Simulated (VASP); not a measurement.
# TiAl (Pm-3m) in VASP: further runs

Aim: see how the results for TiAl move with the level of theory and the settings. Levels: LDA+U, LDA. Tasks: elastic constants, vibrations by perturbation theory.

Program: VASP 6.6.1. These are calculated values, not measurements. Logs are shortened: lines on timing, memory, paths and dates and some standing lists are left out, and cuts for length are marked.

## Step 1: The cell of the first run

It takes space group Pm-3m (No. 221, cubic). Conventional cell: a = 3.046 Å, b = 3.046 Å, c = 3.046 Å, α = 90.00°, β = 90.00°, γ = 90.00°. Ti (site symmetry m-3m) has 8 Al at 2.64 Å and 6 Ti at 3.05 Å within 3.5 Å. Within 3.5 Å of Al (site symmetry m-3m) lie 8 Ti at 2.64 Å and 6 Al at 3.05 Å.

## Step 2: Elastic constants, LDA+U (volume scaled by 0.88)

The input, INCAR:

```
PREC = Accurate ; ENCUT = 600
EDIFF = 1E-8 ; ISMEAR = -1
SIGMA = 0.05 ; LREAL = F
LASPH = T ; NELM = 150
ALGO = Normal ; ISIF = 3
LWAVE = F ; LCHARG = F
LMAXMIX = 4 ; LDAU = T
LDAUTYPE = 2 ; LDAUL = 2 -1
LDAUU = 4 0 ; LDAUJ = 0 0
LDAUPRINT = 1 ; IBRION = 6
NFREE = 2 ; POTIM = 0.015
NSW = 1
```

The input, KPOINTS:

```
regular mesh
0
Gamma
  6 6 6
```

The input, POSCAR:

```
TiAl
1.0
    3.0464460800      0.0000000000      0.0000000000
    0.0000000000      3.0464460800      0.0000000000
    0.0000000000      0.0000000000      3.0464460800
Ti Al
1 1
Direct
    0.0000000000      0.0000000000      0.0000000000
    0.5000000000      0.5000000000      0.5000000000
```

Potentials or basis: VASP PAW LDA potentials, release 64 (Ti_sv, Al).

Command:

```
$ cat potpaw_LDA.64/Ti_sv/POTCAR potpaw_LDA.64/Al/POTCAR > POTCAR
$ mpirun -np 1 vasp_std > vasp.out
```

OUTCAR:

```text
PREC = Accurate
   ENCUT = 600
   EDIFF = 1E-8
   ISMEAR = -1
   LREAL = F
   LASPH = T
   NELM = 150
   ISIF = 3
   IBRION = 6
   NFREE = 2
   POTIM = 0.015
   NSW = 1

 ion  position               nearest neighbor table
   1  0.000  0.000  0.000-   2 2.64   2 2.64   2 2.64   2 2.64   2 2.64   2 2.64   2 2.64   2 2.64

   2  0.500  0.500  0.500-   1 2.64   1 2.64   1 2.64   1 2.64   1 2.64   1 2.64   1 2.64   1 2.64

  LATTYP: Found a simple cubic cell.
 ALAT       =     3.0464460800

  Lattice vectors:

 A1 = (   3.0464460800,   0.0000000000,   0.0000000000)
 A2 = (   0.0000000000,   3.0464460800,   0.0000000000)
 A3 = (   0.0000000000,   0.0000000000,   3.0464460800)

Analysis of symmetry for initial positions (statically):
=====================================================================
 Subroutine PRICEL returns:
 Original cell was already a primitive cell.

 Routine SETGRP: Setting up the symmetry group for a
 simple cubic supercell.

 Subroutine GETGRP returns: Found 48 space group operations
 (whereof 48 operations were pure point group operations)
 out of a pool of 48 trial point group operations.

The static configuration has the point symmetry O_h .

Analysis of symmetry for dynamics (positions and initial velocities):
=====================================================================
 Subroutine PRICEL returns:
 Original cell was already a primitive cell.

 Routine SETGRP: Setting up the symmetry group for a
 simple cubic supercell.

 Subroutine GETGRP returns: Found 48 space group operations
 (whereof 48 operations were pure point group operations)
 out of a pool of 48 trial point group operations.

The dynamic configuration has the point symmetry O_h .

 Subroutine INISYM returns: Found 48 space group operations
 (whereof 48 operations are pure point group operations),
 and found     1 'primitive' translations

----------------------------------------------------------------------------------------

                                     Primitive cell

  volume of cell :      28.2736

  direct lattice vectors                    reciprocal lattice vectors
     3.046446080  0.000000000  0.000000000     0.328251337  0.000000000  0.000000000
     0.000000000  3.046446080  0.000000000     0.000000000  0.328251337  0.000000000
     0.000000000  0.000000000  3.046446080     0.000000000  0.000000000  0.328251337

  length of vectors
     3.046446080  3.046446080  3.046446080     0.328251337  0.328251337  0.328251337

  position of ions in fractional coordinates (direct lattice)
     0.000000000  0.000000000  0.000000000
     0.500000000  0.500000000  0.500000000

  ion indices of the primitive-cell ions
   primitive index   ion index
                 1           1
                 2           2

----------------------------------------------------------------------------------------

 KPOINTS: regular mesh

Automatic generation of k-mesh.
 Grid dimensions read from file:
 generate k-points for:    6    6    6

 Generating k-lattice:

  Cartesian coordinates                     Fractional coordinates (reciprocal lattice)
     0.054708556  0.000000000  0.000000000     0.166666667  0.000000000  0.000000000
     0.000000000  0.054708556  0.000000000     0.000000000  0.166666667  0.000000000
     0.000000000  0.000000000  0.054708556     0.000000000  0.000000000  0.166666667

  Length of vectors
     0.054708556  0.054708556  0.054708556

  Shift w.r.t. Gamma in fractional coordinates (k-lattice)
     0.000000000  0.000000000  0.000000000

 Subroutine IBZKPT returns following result:
 ===========================================

 Found     20 irreducible k-points:

 Following reciprocal coordinates:
            Coordinates               Weight
  0.000000  0.000000  0.000000      1.000000
  0.166667  0.000000  0.000000      6.000000
  0.333333  0.000000  0.000000      6.000000
  0.500000  0.000000  0.000000      3.000000
  0.166667  0.166667  0.000000     12.000000
[... 185 lines left out ...]
  FREE ENERGIE OF THE ION-ELECTRON SYSTEM (eV)
  ---------------------------------------------------
  free  energy   TOTEN  =       -10.0125809467 eV

  energy  without entropy=      -10.0017551017  energy(sigma->0) =      -10.00716802

[... ionic steps 4 to 14 ...]

--------------------------------------- Ionic step       15  -------------------------------------------

 number of electron      15.0000005 magnetization

------------------------ aborting loop because EDIFF is reached ----------------------------------------
[... 61 lines left out ...]
  FREE ENERGIE OF THE ION-ELECTRON SYSTEM (eV)
  ---------------------------------------------------
  free  energy   TOTEN  =       -10.0615074515 eV

  energy  without entropy=      -10.0509327997  energy(sigma->0) =      -10.05622013

atom =   1  type =  1  l = 2

 onsite density matrix

spin component  1

  0.1356  0.0000 -0.0000 -0.0000  0.0000
  0.0000  0.1356 -0.0000  0.0000  0.0000
 -0.0000 -0.0000  0.2937  0.0000 -0.0000
 -0.0000  0.0000  0.0000  0.1356  0.0000
  0.0000  0.0000 -0.0000  0.0000  0.2937

spin component  2

  0.1356  0.0000 -0.0000 -0.0000  0.0000
  0.0000  0.1356 -0.0000  0.0000  0.0000
 -0.0000 -0.0000  0.2937  0.0000 -0.0000
 -0.0000  0.0000  0.0000  0.1356  0.0000
  0.0000  0.0000 -0.0000  0.0000  0.2937

 occupancies and eigenvectors

  o =  0.1356  v =  1.0000  0.0000  0.0000  0.0000  0.0000  0.0000  0.0000  0.0000  0.0000  0.0000      0.0000  0.0000  0.0000  0.0000  0.0000  0.0000  0.0000  0.0000  0.0000  0.0000
  o =  0.1356  v =  0.0000  0.0000  0.0000  0.0000  0.0000  1.0000  0.0000  0.0000  0.0000  0.0000      0.0000  0.0000  0.0000  0.0000  0.0000  0.0000  0.0000  0.0000  0.0000  0.0000
  o =  0.1356  v =  0.0000  0.0000 -0.0000  1.0000 -0.0000  0.0000  0.0000  0.0000  0.0000  0.0000      0.0000  0.0000  0.0000  0.0000  0.0000  0.0000  0.0000  0.0000  0.0000  0.0000
  o =  0.1356  v =  0.0000  0.0000  0.0000  0.0000  0.0000  0.0000  0.0000 -0.0000  1.0000 -0.0000      0.0000  0.0000  0.0000  0.0000  0.0000  0.0000  0.0000  0.0000  0.0000  0.0000
  o =  0.1356  v =  0.0000 -1.0000  0.0000  0.0000  0.0000  0.0000  0.0000  0.0000  0.0000  0.0000      0.0000  0.0000  0.0000  0.0000  0.0000  0.0000  0.0000  0.0000  0.0000  0.0000
  o =  0.1356  v =  0.0000  0.0000  0.0000  0.0000  0.0000  0.0000 -1.0000  0.0000  0.0000  0.0000      0.0000  0.0000  0.0000  0.0000  0.0000  0.0000  0.0000  0.0000  0.0000  0.0000
  o =  0.2937  v =  0.0000 -0.0000 -0.8660 -0.0000 -0.5000  0.0000  0.0000  0.0000  0.0000  0.0000      0.0000  0.0000  0.0000  0.0000  0.0000  0.0000  0.0000  0.0000  0.0000  0.0000
  o =  0.2937  v =  0.0000  0.0000  0.0000  0.0000  0.0000  0.0000 -0.0000 -0.8660 -0.0000 -0.5000      0.0000  0.0000  0.0000  0.0000  0.0000  0.0000  0.0000  0.0000  0.0000  0.0000
  o =  0.2937  v =  0.0000  0.0000  0.0000  0.0000  0.0000  0.0000 -0.0000  0.5000 -0.0000 -0.8660      0.0000  0.0000  0.0000  0.0000  0.0000  0.0000  0.0000  0.0000  0.0000  0.0000
  o =  0.2937  v =  0.0000 -0.0000  0.5000 -0.0000 -0.8660  0.0000  0.0000  0.0000  0.0000  0.0000      0.0000  0.0000  0.0000  0.0000  0.0000  0.0000  0.0000  0.0000  0.0000  0.0000

--------------------------------------- Ionic step       17  -------------------------------------------

 number of electron      15.0000008 magnetization

 Free energy of the ion-electron system (eV)
  ---------------------------------------------------
  ext. energy  EPLUGINS =         0.00000000
  ---------------------------------------------------
  free energy    TOTEN  =       -10.06150745 eV

  energy without entropy =      -10.05093279  energy(sigma->0) =      -10.05622012

 E-fermi :  10.3829     XC(G=0): -11.9071

 val. band max:       10.2583135804   @ k =   0.3333   0.3333   0.1667
 cond. band min:      10.4856876906   @ k =   0.1667   0.3333   0.1667
 fundamental gap:      0.2273741102
 Fermi energy:        10.3828795542

 k-point     1 :       0.0000    0.0000    0.0000
  band No.  band energies     occupation
      1     -46.6389      2.00000
      2     -23.1755      2.00000
      3     -23.1755      2.00000
      4     -23.1754      2.00000
      5       0.2266      2.00000
      6       8.4431      2.00000
      7       8.4432      2.00000
      8      12.8248      0.00000
      9      12.8252      0.00000
     10      12.8252      0.00000
     11      15.0675      0.00000
[... 309 lines left out ...]
 k-point    24 :       0.0000    0.1667    0.1667
  band No.  band energies     occupation
      1     -46.6255      2.00000
      2     -23.2406      2.00000
      3     -23.2333      2.00000
      4     -23.1634      2.00000
      5       1.1851      2.00000
      6       8.3076      2.00000
      7       8.5129      2.00000
      8      11.1690      0.00000
      9      11.9321      0.00000
     10      12.4502      0.00000
     11      14.2588      0.00000

 [... further k-points ...]
[... 5 lines left out ...]
  --------------------------------------------------------------------------------------
  -------------------------------------------------------------------------------------
  Total        3.0781018      3.0813473      3.0813473      0.0000000      0.0000000      0.0000000
  in kB      174.4267462    174.6106571    174.6106571      0.0000000      0.0000000      0.0000000
  external PRESSURE =     174.5493535 kB  Pullay stress =       0.0000000 kB
[... 17 lines left out ...]
  FREE ENERGIE OF THE ION-ELECTRON SYSTEM (eV)
  ---------------------------------------------------
  free  energy   TOTEN  =       -10.0615074491 eV

  energy  without entropy=      -10.0509327873  energy(sigma->0) =      -10.05622012

 INTERNAL STRAIN TENSORS FROM STRAINED CELLS
 ============================================

 INTERNAL STRAIN TENSOR FOR ION    1 for displacements in x,y,z  (eV/Angst):
          X           Y           Z          XY          YZ          ZX
  --------------------------------------------------------------------------------
  x     0.00000     0.00000     0.00000     0.00000     0.00000    -0.00000
  y     0.00000     0.00000     0.00000     0.00000     0.00000     0.00000
  z     0.00000     0.00000     0.00000     0.00000     0.00000     0.00000

 INTERNAL STRAIN TENSORS FROM DISPLACED ATOMS
 ============================================

 INTERNAL STRAIN TENSOR FOR ION    1 for displacements in x,y,z  (eV/Angst):
          X           Y           Z          XY          YZ          ZX
  --------------------------------------------------------------------------------
  x     0.00000     0.00000     0.00000     0.00000     0.00000     0.00000
  y     0.00000     0.00000     0.00000     0.00000     0.00000     0.00000
  z     0.00000     0.00000     0.00000     0.00000     0.00000     0.00000

 INTERNAL STRAIN TENSOR FOR ION    2 for displacements in x,y,z  (eV/Angst):
          X           Y           Z          XY          YZ          ZX
  --------------------------------------------------------------------------------
  x     0.00000     0.00000     0.00000     0.00000     0.00000     0.00000
  y     0.00000     0.00000     0.00000     0.00000     0.00000     0.00000
  z     0.00000     0.00000     0.00000     0.00000     0.00000     0.00000

 Eigenvectors and eigenvalues of the dynamical matrix
 ----------------------------------------------------

   1 f  =   11.542412 THz    72.523116 2PiTHz  385.013435 cm-1    47.735561 meV
             X         Y         Z           dx          dy          dz
      0.000000  0.000000  0.000000     0.600608   -0.000000   -0.000000
      1.523223  1.523223  1.523223    -0.799543   -0.000000    0.000000
[... 21 lines left out ...]
   6 f/i=    0.003796 THz     0.023852 2PiTHz    0.126626 cm-1     0.015700 meV
             X         Y         Z           dx          dy          dz
      0.000000  0.000000  0.000000    -0.757813   -0.254929    0.000000
      1.523223  1.523223  1.523223    -0.569261   -0.191500    0.000000

--------------------------------------------------------------------------------------------------------

 ELASTIC MODULI CONTR FROM IONIC RELAXATION (kBar)
 Direction    XX          YY          ZZ          XY          YZ          ZX
 --------------------------------------------------------------------------------
 XX           0.0000      0.0000      0.0000      0.0000      0.0000      0.0000
 YY           0.0000      0.0000      0.0000      0.0000      0.0000      0.0000
 ZZ           0.0000      0.0000      0.0000      0.0000      0.0000      0.0000
 XY           0.0000      0.0000      0.0000      0.0000      0.0000      0.0000
 YZ           0.0000      0.0000      0.0000      0.0000      0.0000      0.0000
 ZX           0.0000      0.0000      0.0000      0.0000      0.0000      0.0000
 --------------------------------------------------------------------------------

 TOTAL ELASTIC MODULI (kBar)
 Direction    XX          YY          ZZ          XY          YZ          ZX
 --------------------------------------------------------------------------------
 XX        1687.4992   1686.6475   1686.6475      0.0000     -0.0000      0.0000
 YY        1686.6475   1687.4992   1686.6475     -0.0000      0.0000     -0.0000
 ZZ        1686.6475   1686.6475   1687.4992     -0.0000     -0.0000     -0.0000
 XY           0.0000     -0.0000     -0.0000   1164.0060      0.0000      0.0000
 YZ          -0.0000      0.0000     -0.0000      0.0000   1164.0060      0.0000
 ZX           0.0000     -0.0000     -0.0000      0.0000      0.0000   1164.0060
 --------------------------------------------------------------------------------
```

Run time: 3.3 min. Hardware: 1 thread of AMD EPYC 7R43 (Zen 3), shared host; peak memory 0.15 GiB.

Results:

| Item | Value |
| --- | --- |
| Elastic constants C11, C12, C44 | 186, 186, 116 GPa |
| Voigt bulk modulus | 186 GPa |
| Highest phonon frequency at Γ, LO-TO splitting left out | 385 cm⁻¹ |

Phonon frequencies in cm⁻¹ (negative: imaginary):
```tsv
q point	frequencies
(0.000, 0.000, 0.000)	0 0 0 385 385 385
```

Elastic tensor in Voigt notation (GPa, in the Cartesian axes of the cell as first typed):
```
186 186 186   0   0   0
186 186 186   0   0   0
186 186 186   0   0   0
  0   0   0 116   0   0
  0   0   0   0 116   0
  0   0   0   0   0 116
```

Eigenvalues of the final occupation matrices:
| site | spin | trace | eigenvalues |
| --- | --- | --- | --- |
| site 1 d | 1 | 0.99 | 0.14 0.14 0.14 0.29 0.29 |
| site 1 d | 2 | 0.99 | 0.14 0.14 0.14 0.29 0.29 |

Clamped-ion elastic tensor (GPa):
```
186 186 186   0   0   0
186 186 186   0   0   0
186 186 186   0   0   0
  0   0   0 116   0   0
  0   0   0   0 116   0
  0   0   0   0   0 116
```

On the elastic constants: the cell is under a pressure of 17.4 GPa, the mean of the first three numbers on the first "in kB" line of OUTCAR. That line isn't among those quoted here. By the convention of its IBRION = 6 tables, VASP leaves the pressure out of the nine constants of the upper-left block (C11, C12, …, C33). The slopes of stress against strain, which give the moduli and decide stability, include it. So 17.4 GPa was added to those nine, and the others, such as C44, are unchanged. That makes C11 186 GPa in place of 169, and the Voigt bulk modulus 186 GPa in place of 169. The table in the OUTCAR excerpt is as VASP printed it.

Caveat: the cell is under stress, which shifts elastic constants; the U is typed as a test and isn't derived for this compound.

[end of part 1 of 2]
